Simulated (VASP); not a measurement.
# La16HO24 (a cell with a defect) in VASP: a series of runs, part 2 of 2

VASP 6.6.1. Earlier steps stand in the parts before.

**3. Single point, PBE**

INCAR

```
ALGO = Normal
EDIFF = 1E-6
ENCUT = 520
GGA = PE
ISIF = 2
ISMEAR = -1
LASPH = T
LCHARG = F
LREAL = Auto
LWAVE = F
NBANDS = 186
NELECT = 322.0
NELM = 100
PREC = Accurate
SIGMA = 0.01
```

KPOINTS

```
k-points
0
Gamma
  1 1 1
```

POSCAR

```
La16HO24
1.0
    7.8811453700     -0.0000000600      0.0000000000
   -3.9405726400      6.8252721300      0.0000000000
    0.0000000000      0.0000000000     12.3757188400
La O H
16 24 1
Direct
    0.3173450961      0.1758474968      0.3788152479
    0.1356098390      0.3439946369      0.1328424653
    0.3304305959      0.1665589295      0.8787523489
    0.1644336614      0.3354343924      0.6240293675
    0.3255488683      0.6667561282      0.3749012126
    0.1592112086      0.8364369802      0.1291699513
    0.3231944501      0.6683481526      0.8740870037
    0.1618440466      0.8351343216      0.6224313997
    0.8156835160      0.1590462663      0.3757539308
    0.6617586434      0.3391677278      0.1289853156
    0.8301454804      0.1714451860      0.8733611469
    0.6593436122      0.3336732948      0.6226969196
    0.8472756087      0.6636947164      0.3699336628
    0.6529044692      0.8392836110      0.1149271423
    0.8278274963      0.6692164009      0.8745395835
    0.6570943294      0.8327845295      0.6216632019
    0.3242056322      0.1786828417      0.1760898117
    0.1482399998      0.3314820224      0.3233772560
   -0.0186331839     -0.0152439345     -0.0051272173
    0.3273378022      0.1667876383      0.6784397019
    0.1701229485      0.3346238753      0.8245102472
   -0.0066520233      0.0055848322      0.5018403440
    0.3397727802      0.6699832524      0.1750014709
    0.1837264518      0.8590347607      0.3280305615
   -0.0054415277      0.4943331102     -0.0157702355
    0.3207316604      0.6654631395      0.6832935613
    0.1679986885      0.8408899896      0.8204203838
   -0.0016089089      0.5130132445      0.4999051029
    0.8090079571      0.1470381004      0.1822316771
    0.6393314571      0.3256889976      0.3367267836
    0.5029865574      0.0097770505      0.0009653581
    0.8304241707      0.1724129130      0.6790694834
    0.6564718672      0.3306177390      0.8161721457
    0.4992074782     -0.0092223385      0.5079331618
    0.9520107819      0.5371248190      0.2135699780
    0.6557282990      0.8202396817      0.3259501167
    0.5441006661      0.5221582326      0.0038724215
    0.8283138503      0.6667852890      0.6767799195
    0.6571302139      0.8343421231      0.8173374113
    0.4715568829      0.4991846425      0.5084894123
   -0.1242823888     -0.2088045693      0.1968275162
```

Potentials or basis: VASP PAW PBE potentials, release 64 (La, O, H).

The run is started by

```console
$ cat potpaw_PBE.64/La/POTCAR potpaw_PBE.64/O/POTCAR potpaw_PBE.64/H/POTCAR > POTCAR
$ mpirun -np 1 vasp_gam > vasp.out
```

OUTCAR:

```text
EDIFF = 1E-6
   ENCUT = 520
   GGA = PE
   ISIF = 2
   ISMEAR = -1
   LASPH = T
   LREAL = Auto
   NELECT = 322.0
   NELM = 100
   PREC = Accurate

 ion  position               nearest neighbor table
   1  0.317  0.176  0.379-  30 2.26  24 2.26  18 2.32  17 2.51  22 2.69  40 2.73
   2  0.136  0.344  0.133-  23 2.31  29 2.33  18 2.36  17 2.48  25 2.71  35 2.76
   3  0.330  0.167  0.879-  27 2.34  21 2.34  33 2.36  20 2.48  31 2.71  19 2.78
   4  0.164  0.335  0.624-  20 2.36  26 2.37  32 2.38  21 2.48  40 2.54  22 2.71  28 2.80
   5  0.326  0.667  0.375-  36 2.34  24 2.36  18 2.38  23 2.48  40 2.71  28 2.72  34 2.76
   6  0.159  0.836  0.129-  41 2.24  35 2.34  17 2.41  23 2.44  24 2.47  19 2.78  13 3.66
   7  0.323  0.668  0.874-  27 2.33  26 2.36  21 2.36  39 2.38  25 2.63  31 2.81
   8  0.162  0.835  0.622-  26 2.37  20 2.37  38 2.37  27 2.45  28 2.67  34 2.71  22 2.75
   9  0.816  0.159  0.376-  18 2.36  30 2.39  36 2.39  29 2.40  34 2.71  22 2.75
  10  0.662  0.339  0.129-  35 2.28  17 2.38  29 2.41  30 2.58  37 2.58  31 2.75
  11  0.830  0.171  0.873-  33 2.38  21 2.40  39 2.40  32 2.40  25 2.60  31 2.73  19 2.76
  12  0.659  0.334  0.623-  20 2.37  38 2.37  32 2.37  33 2.39  34 2.74  28 2.77  40 2.80
  13  0.847  0.664  0.370-  30 2.36  24 2.36  36 2.44  35 2.50  28 2.61   6 3.66
[... 278 lines left out ...]
      3     -23.9430      2.00000
      4     -23.9202      2.00000
      5     -23.8917      2.00000
      6     -23.8653      2.00000
[... 165 lines left out ...]
    172      10.4800      0.00000
    173      10.4994      0.00000
 [bands above 173 left out]

------------------------ aborting loop because EDIFF is reached ----------------------------------------

  FORCE on cell =-STRESS in cart. coord.  units (eV):
  Direction    XX          YY          ZZ          XY          YZ          ZX
  --------------------------------------------------------------------------------------
  -------------------------------------------------------------------------------------
  Total       19.7601253     21.1424632     16.1462677      3.7253412     -0.3878273     -1.7480353
  in kB       47.5576661     50.8846069     38.8600173      8.9659621     -0.9334030     -4.2070827
  external PRESSURE =      45.7674301 kB  Pullay stress =       0.0000000 kB

 VOLUME and BASIS-vectors are now :
 -----------------------------------------------------------------------------
  energy-cutoff  :      520.00
  volume of cell :      665.70
      direct lattice vectors                 reciprocal lattice vectors
     7.881145370 -0.000000060  0.000000000     0.126885111  0.073257152  0.000000000
    -3.940572640  6.825272130  0.000000000     0.000000001  0.146514305  0.000000000
     0.000000000  0.000000000 12.375718840     0.000000000  0.000000000  0.080803387

 POSITION                                       TOTAL-FORCE (eV/Angst)
 -----------------------------------------------------------------------------------
      1.80810      1.20021      4.68811         0.000086      0.002377     -0.017423
     -0.28677      2.34786      1.64402        -0.022741      0.005813      0.016158
      1.94783      1.13681     10.87519         0.006376     -0.013266     -0.013830
     -0.02588      2.28943      7.72281        -0.004922     -0.004837      0.008124
     -0.06170      4.55079      4.63967        -0.022894      0.005097     -0.031163
     -2.04127      5.70891      1.59857        -0.015673     -0.021007      0.024785
[... 33 lines left out ...]
      1.74933      3.40707      6.29292         0.004363     -0.011720      0.001885
      3.78389      5.40012      2.43588         0.005290     -0.004358      0.005250
 -----------------------------------------------------------------------------------
    total drift:                               -0.011617     -0.000725      0.010541

  FREE ENERGIE OF THE ION-ELECTRON SYSTEM (eV)
  ---------------------------------------------------
  free  energy   TOTEN  =      -325.8771585950 eV

  energy  without entropy=     -325.8771585950  energy(sigma->0) =     -325.87715859
```

stdout:

```text
POSCAR found type information on POSCAR LaO H
 POSCAR found :  3 types and      41 ions
 scaLAPACK will be used
 LDA part: xc-table for (Slater+PW92), standard interpolation
 POSCAR, INCAR and KPOINTS ok, starting setup
 FFT: planning ... GRIDC
 FFT: planning ... GRID_SOFT
 FFT: planning ... GRID
 WAVECAR not read
 entering main loop
 the old and the new charge density differ
 old charge density:   321.00000 new  322.00000
    0.312E+01
```

It took 14 min on 1 thread of Intel Xeon Platinum 8259CL at 2.50GHz (Skylake/Cascade Lake), shared host; peak memory 0.73 GiB.

Results:

- Free energy: -325.8772 eV
- Largest force: 0.052 eV/Å

Forces in eV/Å, atoms in the order of the input:
```
La   0.000  0.002 -0.017
La  -0.023  0.006  0.016
La   0.006 -0.013 -0.014
La  -0.005 -0.005  0.008
La  -0.023  0.005 -0.031
La  -0.016 -0.021  0.025
La  -0.012 -0.001 -0.019
La  -0.014 -0.003  0.016
La  -0.011 -0.011 -0.014
La  -0.002 -0.020  0.025
La   0.005  0.002 -0.038
La  -0.003 -0.008  0.004
La   0.010  0.006 -0.031
La   0.000 -0.001  0.013
La   0.009 -0.003 -0.020
La   0.001  0.013  0.000
O    0.007 -0.022  0.011
O    0.003  0.007 -0.001
O    0.004 -0.001 -0.003
O    0.004 -0.007  0.004
O   -0.014  0.006  0.000
O   -0.001  0.002  0.008
O    0.003  0.010  0.011
O    0.012 -0.006  0.029
O    0.010  0.003 -0.003
O   -0.002  0.008 -0.006
O    0.004 -0.004  0.012
O   -0.007 -0.005  0.002
O    0.005  0.007 -0.005
O    0.004 -0.011 -0.033
O   -0.009 -0.003  0.004
O    0.010 -0.001  0.008
O    0.011 -0.004  0.003
O    0.012  0.010  0.002
O    0.010  0.050 -0.011
O    0.005  0.012  0.004
O    0.003  0.000  0.002
O    0.005  0.011  0.013
O   -0.011  0.009  0.019
O    0.004 -0.012  0.002
H    0.005 -0.004  0.005
```

Levels at points of the mesh, in eV from the Fermi level:
| k point | band 157 | band 158 | band 159 | band 160 | band 161 | band 162 | band 163 | band 164 | band 165 | band 166 |
| --- | --- | --- | --- | --- | --- | --- | --- | --- | --- | --- |
| (0.00, 0.00, 0.00) | -0.91 | -0.85 | -0.63 | -0.59 | -0.32 | 2.80 | 2.92 | 3.15 | 3.31 | 3.42 |

Caveat: the k points lie up to 0.92 Å⁻¹ apart, too coarse for converged energies, forces and pressures; the cell carries a net charge on a neutralising background, which shifts energy and pressure; the cell is charged against a uniform background, so pressure and absolute levels hang on convention; spin-orbit coupling is left out, which moves the levels of the heavy elements.

**4. Single point, PBE**

INCAR

```
SYSTEM = La16HO24
PREC = Accurate
ENCUT = 520
EDIFF = 1E-7
ISMEAR = -1
SIGMA = 0.01
LREAL = Auto
LASPH = .TRUE.
NELM = 80
ALGO = Normal
ISIF = 2
LWAVE = .FALSE.
LCHARG = .TRUE.
GGA = PE
LELF = .TRUE.
LVHAR = .TRUE.
NELECT = 322.0
NBANDS = 186
```

KPOINTS

```
Automatic mesh
0
G
  1 1 1
  0 0 0
```

POSCAR

```
La16HO24
1.0
    7.8811453700     -0.0000000600      0.0000000000
   -3.9405726400      6.8252721300      0.0000000000
    0.0000000000      0.0000000000     12.3757188400
La O H
16 24 1
Direct
    0.3228157046      0.1795963584      0.3776520831
    0.1568079981      0.3502487467      0.1294684390
    0.3345304302      0.1666003931      0.8740806203
    0.1645631594      0.3342260889      0.6236356126
    0.3407120017      0.6777486571      0.3750797073
    0.1759359490      0.8487824222      0.1232334881
    0.3272013658      0.6664380457      0.8747373094
    0.1647512245      0.8330922052      0.6207715365
    0.8310248329      0.1676318582      0.3781148441
    0.6553013894      0.3412322608      0.1281340519
    0.8317332204      0.1712665851      0.8760807465
    0.6654658352      0.3327150913      0.6215192103
    0.8324426812      0.6556493228      0.3687750230
    0.6630436407      0.8361095252      0.1222193248
    0.8297940283      0.6671934779      0.8741817861
    0.6618477976      0.8353980517      0.6231717203
    0.3196925795      0.1720655231      0.1767128866
    0.1591074602      0.3452394226      0.3189992477
   -0.0219479872     -0.0319522793      0.0040954389
    0.3337672695      0.1686042693      0.6764940371
    0.1672283449      0.3269519468      0.8240306791
    0.0018286971      0.0203930330      0.5045184915
    0.3387159886      0.6796534896      0.1786500670
    0.1802221148      0.8568987286      0.3335823198
    0.0050475528      0.4946256993     -0.0171751639
    0.3253800584      0.6650174430      0.6835333858
    0.1676116591      0.8397672504      0.8178807333
    0.0014207356      0.5072323761      0.5019836084
    0.8268453020      0.1647991506      0.1763984806
    0.6487824188      0.3153002544      0.3402499729
    0.4943155095     -0.0056107610     -0.0000363615
    0.8327837151      0.1734251803      0.6816268298
    0.6599783469      0.3290608780      0.8177196922
    0.5024623788     -0.0144202265      0.5096716467
    0.9205937153      0.5949670545      0.1990879101
    0.6825298545      0.8477940411      0.3219593990
    0.5268489499      0.5156370273     -0.0029389808
    0.8301750876      0.6645258919      0.6757396567
    0.6645819369      0.8359107053      0.8177045011
    0.4821118076      0.5067601647      0.5017570357
   -0.3916448590     -0.4326713964      0.2198451690
```

Potentials or basis: VASP PAW PBE potentials, release 64 (La, O, H).

The run is started by

```console
$ cat potpaw_PBE.64/La/POTCAR potpaw_PBE.64/O/POTCAR potpaw_PBE.64/H/POTCAR > POTCAR
$ mpirun -np 1 vasp_gam > vasp.out
```

OUTCAR:

```text
SYSTEM = La16HO24
   PREC = Accurate
   ENCUT = 520
   EDIFF = 1E-7
   ISMEAR = -1
   LREAL = Auto
   LASPH = .TRUE.
   NELM = 80
   ISIF = 2
   GGA = PE
   NELECT = 322.0

 ion  position               nearest neighbor table
   1  0.323  0.180  0.378-  24 2.27  30 2.28  18 2.36  17 2.49  22 2.70  40 2.71
   2  0.157  0.350  0.129-  29 2.33  23 2.33  18 2.35  17 2.40  25 2.72
   3  0.335  0.167  0.874-  21 2.32  33 2.33  27 2.34  20 2.45  31 2.75
   4  0.165  0.334  0.624-  32 2.38  26 2.38  20 2.38  21 2.48  22 2.60  40 2.64  28 2.74
   5  0.341  0.678  0.375-  24 2.38  18 2.38  36 2.42  23 2.43  40 2.65  34 2.68  28 2.80
   6  0.176  0.849  0.123-  35 2.22  17 2.31  23 2.37  24 2.60  19 2.64  31 2.66
[... 465 lines left out ...]
  in kB       44.9366632     59.6645876     38.3696195      4.5880572      3.6272103     -2.6984917
  external PRESSURE =      47.6569568 kB  Pullay stress =       0.0000000 kB

 VOLUME and BASIS-vectors are now :
 -----------------------------------------------------------------------------
  energy-cutoff  :      520.00
  volume of cell :      665.70
      direct lattice vectors                 reciprocal lattice vectors
     7.881145370 -0.000000060  0.000000000     0.126885111  0.073257152  0.000000000
    -3.940572640  6.825272130  0.000000000     0.000000001  0.146514305  0.000000000
     0.000000000  0.000000000 12.375718840     0.000000000  0.000000000  0.080803387

 POSITION                                       TOTAL-FORCE (eV/Angst)
 -----------------------------------------------------------------------------------
      1.83644      1.22579      4.67372         0.008576      0.025717     -0.020107
     -0.14435      2.39054      1.60226         0.079745      0.017925      0.005599
      1.97998      1.13709     10.81738         0.030778     -0.000794     -0.037248
     -0.02010      2.28118      7.71794        -0.000520     -0.006507      0.033857
      0.01448      4.62582      4.64188         0.016628      0.020126     -0.041508
     -1.95811      5.79317      1.52510         0.032148      0.023206     -0.035232
[... 33 lines left out ...]
      1.80267      3.45878      6.20960         0.029674      0.020310     -0.041256
      2.55894      3.87217      2.72074        -0.387149     -0.474181      0.085735
 -----------------------------------------------------------------------------------
    total drift:                                0.014792     -0.009265     -0.024910

  FREE ENERGIE OF THE ION-ELECTRON SYSTEM (eV)
  ---------------------------------------------------
  free  energy   TOTEN  =      -326.2127929607 eV

  energy  without entropy=     -326.2127929607  energy(sigma->0) =     -326.21279296
```

Run time: 17 min. Hardware: 1 thread of Intel Xeon Platinum 8259CL at 2.50GHz (Skylake/Cascade Lake), shared host; peak memory 0.7 GiB.

What came out:

```
Free energy   : -326.2128 eV
Largest force : 0.618 eV/Å
```

Forces in eV/Å, atoms in the order of the input:
```
La   0.009  0.026 -0.020
La   0.080  0.018  0.006
La   0.031 -0.001 -0.037
La  -0.001 -0.007  0.034
La   0.017  0.020 -0.042
La   0.032  0.023 -0.035
La   0.012  0.003  0.013
La   0.005  0.007 -0.008
La   0.017  0.036 -0.006
La  -0.001  0.015  0.027
La   0.004  0.005  0.009
La   0.018  0.006  0.010
La  -0.023 -0.018 -0.012
La   0.028 -0.011  0.032
La   0.013  0.016 -0.009
La   0.007  0.018  0.047
O   -0.018 -0.004 -0.022
O    0.013  0.042 -0.002
O    0.019 -0.032  0.033
O    0.022  0.018 -0.007
O    0.010 -0.020 -0.012
O    0.007  0.047  0.015
O   -0.014  0.038  0.025
O    0.012  0.005  0.047
O    0.054  0.002  0.002
O    0.032  0.000 -0.015
O   -0.012  0.006  0.006
O    0.005 -0.011  0.005
O    0.023  0.044 -0.027
O    0.056 -0.032  0.002
O    0.005 -0.028  0.004
O    0.010  0.001 -0.015
O    0.010  0.003  0.027
O    0.026 -0.004  0.005
O   -0.197  0.150 -0.078
O    0.055  0.066 -0.022
O   -0.039 -0.005 -0.025
O    0.009 -0.002  0.000
O    0.022  0.012 -0.002
O    0.030  0.020 -0.041
H   -0.387 -0.474  0.086
```

Levels at points of the mesh, in eV from the Fermi level:
| k point | band 158 | band 159 | band 160 | band 161 | band 162 | band 163 | band 164 | band 165 |
| --- | --- | --- | --- | --- | --- | --- | --- | --- |
| (0.00, 0.00, 0.00) | -1.03 | -0.97 | -0.87 | -0.32 | 2.82 | 2.86 | 3.02 | 3.21 |

Caveat: the k points lie up to 0.92 Å⁻¹ apart, too coarse for converged energies, forces and pressures; the cell carries a net charge on a neutralising background, which shifts energy and pressure; the cell is charged against a uniform background, so pressure and absolute levels hang on convention; spin-orbit coupling is left out, which moves the levels of the heavy elements.
